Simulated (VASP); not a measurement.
# Rb3NaO2 in VASP: a series of runs, part 2 of 2

VASP 6.6.1.

## (3) Single point, PBE

This run uses another cell than the first one, of 26.85 Å³/atom.

INCAR reads:

```
SYSTEM = Rb3NaO2
  PREC = Accurate
  ENCUT = 520
  EDIFF = 1E-7
  ISMEAR = 0
  SIGMA = 0.1
  LREAL = .False.
  LASPH = .True.
  NELM = 60
  ALGO = Normal
  ISIF = 2
  LWAVE = .False.
  LCHARG = .False.
  GGA = PE
  NBANDS = 58
```

KPOINTS reads:

```
Automatic mesh
0
Gamma
  4 2 1
  0 0 0
```

POSCAR reads:

```
Rb3NaO2
1.0
    0.0000000000      4.1708883838      0.0000000000
   -0.9340374589      0.0000000000      6.2118962236
   12.4315215687      0.0000000000      0.0247595431
Rb Na O
6 2 4
Direct
    0.5000000000      0.5054921666      0.2093783131
    0.5000000000      0.5054921666      0.7093783131
    0.0000000000      0.0632953855      0.3022909375
    0.0000000000      0.0632953855      0.8022909375
    0.0000000000      0.6904527737      0.4877031573
    0.0000000000      0.6904527737      0.9877031573
    0.5000000000      0.1294020921      0.0208586599
    0.5000000000      0.1294020921      0.5208586599
    0.0000000000      0.2719200980      0.0901248941
    0.0000000000      0.2719200980      0.5901248941
    0.5000000000      0.8417340341      0.3768949381
    0.5000000000      0.8417340341      0.8768949381
```

Potentials or basis: VASP PAW PBE potentials, release 64 (Rb_sv, Na_pv, O).

Run with:

```bash
$ cat potpaw_PBE.64/Rb_sv/POTCAR potpaw_PBE.64/Na_pv/POTCAR potpaw_PBE.64/O/POTCAR > POTCAR
$ mpirun -np 1 vasp_std > vasp.out
```

OUTCAR:

```text
SYSTEM = Rb3NaO2
   PREC = Accurate
   ENCUT = 520
   EDIFF = 1E-7
   ISMEAR = 0
   LREAL = .False.
   LASPH = .True.
   NELM = 60
   ISIF = 2
   GGA = PE

 ion  position               nearest neighbor table
   1  0.500  0.505  0.209-  11 2.74   9 2.84   9 2.84   7 3.07   6 3.77   6 3.77   3 3.79   3 3.79
                             5 4.06   5 4.06   3 4.10   3 4.10   4 5.79   4 5.79
   2  0.500  0.505  0.709-  12 2.74  10 2.84  10 2.84   8 3.07   5 3.77   5 3.77   4 3.79   4 3.79
                             6 4.06   6 4.06   4 4.10   4 4.10   3 5.79   3 5.79
   3  0.000  0.063  0.302-  11 2.74  11 2.74   9 3.11   8 3.40   8 3.40   5 3.52  10 3.63   1 3.79
                             1 3.79   1 4.10   1 4.10   7 4.15   7 4.15   6 4.25   5 4.26   5 5.46
   4  0.000  0.063  0.802-  12 2.74  12 2.74  10 3.11   7 3.40   7 3.40   6 3.52   9 3.63   2 3.79
                             2 3.79   2 4.10   2 4.10   8 4.15   8 4.15   5 4.25   6 4.26   6 5.46
   5  0.000  0.690  0.488-  11 2.74  11 2.74  10 3.08   8 3.43   8 3.43   3 3.52  10 3.69   2 3.77
                             2 3.77   1 4.06   1 4.06   8 4.17   8 4.17   4 4.25   3 4.26   3 5.46
   6  0.000  0.690  0.988-  12 2.74  12 2.74   9 3.08   7 3.43   7 3.43   4 3.52   9 3.69   1 3.77
                             1 3.77   2 4.06   2 4.06   7 4.17   7 4.17   3 4.25   4 4.26   4 5.46
   7  0.500  0.129  0.021-  12 2.35   9 2.38   9 2.38   1 3.07   4 3.40   4 3.40   6 3.43   6 3.43
                             3 4.15   3 4.15   6 4.17   6 4.17
   8  0.500  0.129  0.521-  11 2.35  10 2.38  10 2.38   2 3.07   3 3.40   3 3.40   5 3.43   5 3.43
                             4 4.15   4 4.15   5 4.17   5 4.17
   9  0.000  0.272  0.090-   7 2.38   7 2.38   1 2.84   1 2.84   6 3.08   3 3.11   4 3.63   6 3.69

  10  0.000  0.272  0.590-   8 2.38   8 2.38   2 2.84   2 2.84   5 3.08   4 3.11   3 3.63   5 3.69

  11  0.500  0.842  0.377-   8 2.35   1 2.74   3 2.74   3 2.74   5 2.74   5 2.74
  12  0.500  0.842  0.877-   7 2.35   2 2.74   4 2.74   4 2.74   6 2.74   6 2.74

  LATTYP: Found a simple monoclinic cell.
 ALAT       =     6.2817259306
 B/A-ratio  =     0.6639717221
 C/A-ratio  =     1.9790016888
 COS(beta)  =    -0.1467213894

  Lattice vectors:

 A1 = (  -0.9340374589,   0.0000000000,   6.2118962236)
 A2 = (   0.0000000000,  -4.1708883838,   0.0000000000)
 A3 = (  12.4315215687,   0.0000000000,   0.0247595431)

Analysis of symmetry for initial positions (statically):
=====================================================================
 Subroutine PRICEL returns following result:

  LATTYP: Found a simple monoclinic cell.
 ALAT       =     6.2157731126
 B/A-ratio  =     0.6710168322
 C/A-ratio  =     1.0106105575
 COS(beta)  =    -0.1467213894

  Lattice vectors:

 A1 = (   6.2157607843,   0.0000000000,   0.0123797716)
 A2 = (   0.0000000000,   4.1708883838,   0.0000000000)
 A3 = (  -0.9340374589,   0.0000000000,   6.2118962236)

   2 primitive cells build up your supercell.

 Routine SETGRP: Setting up the symmetry group for a
 simple monoclinic supercell.

 Subroutine GETGRP returns: Found  2 space group operations
 (whereof  2 operations were pure point group operations)
 out of a pool of  4 trial point group operations.

The static configuration has the point symmetry C_1h.

Analysis of symmetry for dynamics (positions and initial velocities):
=====================================================================
 Subroutine PRICEL returns following result:

[... 97 lines left out ...]
   ions per type =               6   2   4
   NGX,Y,Z   is equivalent  to a cutoff of  12.75, 12.70, 12.84 a.u.
   NGXF,Y,Z  is equivalent  to a cutoff of  25.51, 25.41, 25.68 a.u.
 SYSTEM =  Rb3NaO2
   PREC   = accura    normal or accurate (medium, high low for compatibility)
   ISTART =      0    job   : 0-new  1-cont  2-samecut
   ICHARG =      2    charge: 1-file 2-atom 10-const
   ISPIN  =      1    spin polarized calculation?
   LNONCOLLINEAR =      F non collinear calculations
   LSORBIT =      F    spin-orbit coupling
   LASPH  =      T    aspherical Exc in radial PAW
   ENCUT  =  520.0 eV  38.22 Ry    6.18 a.u.   7.76 11.68 23.11*2*pi/ulx,y,z
   NELM   =     60;   NELMIN=  2; NELMDL= -5     # of ELM steps
   EDIFF  = 0.1E-06   stopping-criterion for ELM
   LREAL  =      F    real-space projection
   EDIFFG = 0.1E-05   stopping-criterion for IOM
   NSW    =      0    number of steps for IOM
   IBRION =     -1    ionic relax: 0-MD 1-quasi-New 2-CG
   NFREE  =      0    steps in history (QN), initial steepest desc. (CG)
   ISIF   =      2    stress and relaxation
   ISYM   =      2    0-nonsym 1-usesym 2-fastsym
   POTIM  = 0.5000    time-step for ionic-motion
   TEBEG  =    0.0;   TEEND  =   0.0 temperature during run
   PSTRESS=    0.0 pullay stress
   NELECT =      92.0000    total number of electrons
   NUPDOWN=      -1.0000    fix difference up-down
   EMIN   =  10.00;   EMAX   =-10.00  energy-range for DOS
   EFERMI =   0.00;   METHOD = LEGACY
   ISMEAR =     0;   SIGMA  =   0.10  broadening in eV -4-tet -1-fermi 0-gaus
   EFERMI_NEDOS =   21; number of points for ismear=-14 and -15
   IALGO  =     38    algorithm
   IMIX   =      4    mixing-type and parameters
     AMIX     =   0.40;   BMIX     =  1.00
     AMIX_MAG =   1.60;   BMIX_MAG =  1.00
  volume/ion in A,a.u.               =      26.85       181.19
  Fermi-wavevector in a.u.,A,eV,Ry     =   1.078041  2.037201 15.812301  1.162171
  Thomas-Fermi vector in A             =   2.213968
   LORBIT       =      0    0 simple, 1 ext, 2 COOP (PROOUT), +10 PAW based schemes
   GGA     = PE    functional components
   LHFCALC =     F    Hartree Fock is set to
   AEXX    =    0.0000 exact exchange contribution
   IVDW    =     0    specifies the selected vdW correction
   LEPSILON=     F    determine dielectric tensor
   LRPA    =     F    only Hartree local field effects (RPA)
 non-spin polarized calculation
 Gauss-broadening in eV      SIGMA  =   0.10
  energy-cutoff  :      520.00
  volume of cell :      322.19
 maximum number of plane-waves:      8692
 NGX is ok and might be reduce to    32
   NGX = 15   NGY = 23   NGZ = 47

 number of electron      92.0000017 magnetization

 Free energy of the ion-electron system (eV)
  ---------------------------------------------------
  ext. energy  EPLUGINS =         0.00000000
  ---------------------------------------------------
  free energy    TOTEN  =       -39.46460755 eV

  energy without entropy =      -39.46460546  energy(sigma->0) =      -39.46460650

 E-fermi :   0.8759     XC(G=0):  -7.7362

 val. band max:        0.5777216675   @ k =   0.5000   0.5000   0.0000
 cond. band min:       1.1730029338   @ k =   0.0000   0.0000   0.0000
 fundamental gap:      0.5952812663
 Fermi energy:         0.8759116660

 k-point     1 :       0.0000    0.0000    0.0000
  band No.  band energies     occupation
      1     -26.1722      2.00000
      2     -26.1589      2.00000
      3     -26.0322      2.00000
      4     -26.0171      2.00000
      5     -25.9712      2.00000
      6     -25.9699      2.00000
[... 355 lines left out ...]
     57       5.9917      0.00000
     58       6.4270      0.00000

------------------------ aborting loop because EDIFF is reached ----------------------------------------

  FORCE on cell =-STRESS in cart. coord.  units (eV):
  Direction    XX          YY          ZZ          XY          YZ          ZX
  --------------------------------------------------------------------------------------
  -------------------------------------------------------------------------------------
  Total        0.1429014      0.2199501      0.1370790      0.0000000      0.0000000      0.0726616
  in kB        0.7106244      1.0937739      0.6816703      0.0000000      0.0000000      0.3613339
  external PRESSURE =       0.8286895 kB  Pullay stress =       0.0000000 kB

 VOLUME and BASIS-vectors are now :
 -----------------------------------------------------------------------------
  energy-cutoff  :      520.00
  volume of cell :      322.19
      direct lattice vectors                 reciprocal lattice vectors
     0.000000000  4.170888384  0.000000000     0.000000000  0.239757075  0.000000000
    -0.934037459  0.000000000  6.211896224    -0.000320527  0.000000000  0.160933245
    12.431521569  0.000000000  0.024759543     0.080416593  0.000000000  0.012091656

 POSITION                                       TOTAL-FORCE (eV/Angst)
 -----------------------------------------------------------------------------------
      2.13074      2.08544      3.14525        -0.011322      0.000000     -0.013966
      8.34650      2.08544      3.15763        -0.011322      0.000000     -0.013966
      3.69882      0.00000      0.40067        -0.010540     -0.000000      0.015839
      9.91458      0.00000      0.41305        -0.010540     -0.000000      0.015839
      5.41798      0.00000      4.30110         0.015763      0.000000     -0.003924
     11.63374      0.00000      4.31348         0.015763      0.000000     -0.003924
      0.13844      2.08544      0.80435         0.003466      0.000000      0.003334
      6.35420      2.08544      0.81673         0.003466      0.000000      0.003334
      0.86641      0.00000      1.69137         0.006436      0.000000      0.002280
      7.08217      0.00000      1.70375         0.006436      0.000000      0.002280
      3.89917      2.08544      5.23810        -0.003804      0.000000     -0.003563
     10.11493      2.08544      5.25048        -0.003804      0.000000     -0.003563
 -----------------------------------------------------------------------------------
    total drift:                               -0.000892      0.000000     -0.000572

  FREE ENERGIE OF THE ION-ELECTRON SYSTEM (eV)
  ---------------------------------------------------
  free  energy   TOTEN  =       -39.4646075470 eV

  energy  without entropy=      -39.4646054608  energy(sigma->0) =      -39.46460650
```

Run time: 3.3 min. Hardware: 1 thread of Oxide Virtual Turin-like, shared host; peak memory 0.39 GiB.

What came out:

- Free energy: -39.4646 eV
- Pressure: 0.1 GPa
- Largest force: 0.019 eV/Å
- Band gap on the k mesh: 0.60 eV

Forces in eV/Å, atoms in the order of the input:
```
Rb  -0.011  0.000 -0.014
Rb  -0.011  0.000 -0.014
Rb  -0.011  0.000  0.016
Rb  -0.011  0.000  0.016
Rb   0.016  0.000 -0.004
Rb   0.016  0.000 -0.004
Na   0.003  0.000  0.003
Na   0.003  0.000  0.003
O    0.006  0.000  0.002
O    0.006  0.000  0.002
O   -0.004  0.000 -0.004
O   -0.004  0.000 -0.004
```

Levels at points of the mesh, in eV from the valence-band top:
| k point | band 42 | band 43 | band 44 | band 45 | band 46 | band 47 | band 48 | band 49 | band 50 | band 51 |
| --- | --- | --- | --- | --- | --- | --- | --- | --- | --- | --- |
| (0.00, 0.00, 0.00) | -0.35 | -0.31 | -0.18 | -0.18 | -0.15 | 0.60 | 2.17 | 2.44 | 3.65 | 3.74 |
| (0.50, 0.00, 0.00) | -0.22 | -0.19 | -0.15 | -0.11 | -0.05 | 2.87 | 2.87 | 2.94 | 3.08 | 3.51 |
| (0.00, 0.50, 0.00) | -0.34 | -0.30 | -0.24 | -0.18 | -0.18 | 2.13 | 2.41 | 2.64 | 2.95 | 3.63 |
| (0.50, 0.50, 0.00) | -0.18 | -0.17 | -0.12 | -0.05 | 0.00 | 2.88 | 3.03 | 3.31 | 3.51 | 3.55 |

Caveat: the k points lie up to 0.51 Å⁻¹ apart; semilocal functionals underestimate gaps, and a narrow one can read as zero.
